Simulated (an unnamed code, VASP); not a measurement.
Two plane-wave programs on In

The input INCAR:

```
AGGAC    = 1.0          
AGGAX    = 1.0          
ALDAC    = 0.0          
ALDAX    = 1.0          
ALGO     = Normal         # electronic algorithm
EDIFF    = 1E-6           # SCF threshold, eV
ENCUT    = 520            # plane-wave cutoff, eV
GGA      = B5             # functional
ISIF     = 2              # what is computed and relaxed
ISMEAR   = -1             # smearing method
LASPH    = True           # aspherical terms in the spheres
LCHARG   = False          # write CHGCAR
LREAL    = False          # projectors in reciprocal space
LWAVE    = False          # write WAVECAR
NBANDS   = 34             # bands
NELM     = 100            # most SCF steps
PREC     = Accurate       # precision mode
SIGMA    = 0.1            # smearing width, eV
```

The input KPOINTS:

```
k-points
0
Gamma
  12 12 3
```

POSCAR

```
In
1.0
    3.6756682861      0.0000000000      0.0000000000
   -1.8378341430      3.1832221117      0.0000000000
    0.0000000000      0.0000000000     11.9321658893
In
4
Direct
    0.0000000000      0.0000000000      1.0000000000
    0.0000000000      1.0000000000      0.5000000000
    0.3333333333      0.6666666667      0.2500000000
    0.6666666667      0.3333333333      0.7500000000
```

Input for the unnamed code:

```yaml
crystal:
  lattice:
    - [3.6756682861, 0.0, 0.0]
    - [-1.837834143, 3.1832221117, 0.0]
    - [0.0, 0.0, 11.9321658893]
  atoms:
    - { symbol: In, position: [0.0, 0.0, 1.0] }
    - { symbol: In, position: [0.0, 1.0, 0.5] }
    - { symbol: In, position: [0.3333333333, 0.6666666667, 0.25] }
    - { symbol: In, position: [0.6666666667, 0.3333333333, 0.75] }
hamiltonian:
  xc: blyp
  pseudopotentials:
    kind: paw
    paw:
      In: "pseudopotentials/In.paw"
basis:
  ecutwfc: 420
  fft_grid_basis: typed
kpoints:
  mp_grid: { grid: [12, 12, 3], shift: [0, 0, 0] }
magnetization:
  spin_polarized: false
scf:
  occupations: { method: fermi_dirac, width: 0.1 }
  lower_state_search: "off"
output:
  stress: true
  write_density: true
  write_potential: true
  elf: true
  volumetric_format: npy
```

Alike in both runs: task single point; functional BLYP; k mesh 12 × 12 × 3; occupations fermi-dirac, width 0.1 eV; no spin polarisation.

|  | VASP | unnamed code |
| --- | --- | --- |
| version | VASP 6.6.1 | unnamed code |
| potentials or method | VASP PAW PBE potentials, release 64 (In_d) | plane waves (420 eV) with PAW, scalar-relativistic |
| plane-wave cutoff (eV) | 520 | 420 |
| valence electrons in the cell | 52 | 52 |

|  | VASP | unnamed code | unnamed code less VASP |
| --- | --- | --- | --- |
| pressure (GPa) | -1.9 | -1.9 | +0.06 |
| traceless stress, the component that is largest in VASP (GPa) | -0.09 | -0.09 | -0.004 |

VASP's potentials were made for PBE, not for BLYP. With one functional, cell and mesh, what is left measures potentials, basis and numerics.
